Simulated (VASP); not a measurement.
A run of VASP 6.6.1 is set up as follows.

Contents of POSCAR:

```
GaP
1.0
    0.0138030048      2.7326140998      2.7072444347
    2.7326140998      0.0138030048      2.7072444347
    2.7464171046      2.7464171046      0.0000000000
Ga P
1 1
Direct
    0.0007248571      0.0007248571     -0.0007248571
    0.2492751429      0.2492751429      0.2507248571
```

File INCAR.step1:

```
SYSTEM = GaP
PREC = Accurate
ENCUT = 500
EDIFF = 1E-8
ISMEAR = 0
SIGMA = 0.01
LREAL = .False.
LASPH = .True.
NELM = 80
ALGO = Normal
LWAVE = .True.
LCHARG = .False.
GGA = PS
```

File INCAR.step2:

```
SYSTEM = GaP
PREC = Accurate
ENCUT = 500
EDIFF = 1E-8
ISMEAR = 0
SIGMA = 0.01
LREAL = .False.
LASPH = .True.
NELM = 1
ALGO = Exact
LWAVE = .True.
LCHARG = .False.
GGA = PS
NBANDS = 230
LOPTICS = .True.
ISTART = 1
```

INCAR.step3

```
SYSTEM = GaP
PREC = Accurate
ENCUT = 500
EDIFF = 1E-8
ISMEAR = 0
SIGMA = 0.01
LREAL = .False.
LASPH = .True.
ALGO = EVGW0
LWAVE = .False.
LCHARG = .False.
GGA = PS
NELMGW = 1
NBANDS = 230
ENCUTGW = 180.0
NOMEGA = 96
PRECFOCK = Fast
ISTART = 1
NBANDSGW = 17
OMEGAMAX = 30
```

File KPOINTS:

```
Automatic mesh
0
Gamma
  4 4 4
  0 0 0
```

Potentials or basis: VASP PAW PBE potentials, release 64 (Ga_d_GW, P_GW).

Command:

```sh
$ cat potpaw_PBE.64/Ga_d_GW/POTCAR potpaw_PBE.64/P_GW/POTCAR > POTCAR
$ cp INCAR.step1 INCAR
$ mpirun -np 1 vasp_std > vasp.out
$ cp INCAR.step2 INCAR
$ mpirun -np 1 vasp_std > vasp.out
$ cp INCAR.step3 INCAR
$ mpirun -np 1 vasp_std > vasp.out
```

Problem. What does it give for the quasiparticle gap?

Solution. 2.04 eV.

Problem. Estimate the least direct quasiparticle gap.

Solution. 2.63 eV.

Problem. Estimate the band gap of the starting levels on the mesh.

Solution. 1.37 eV.

Problem. What does it give for the least direct gap of the starting levels on the mesh?

Solution. 1.71 eV.

Caveat: the k points lie up to 0.50 Å⁻¹ apart; bands, screening cutoff and mesh are small and nothing is extrapolated, so the quasiparticle values aren't converged.

Cost: the VASP run behind this (2 atoms in its input) took 8.9 min (wall time) on one MPI rank of AMD EPYC 9R45 (Zen 5). The host was shared with other jobs.
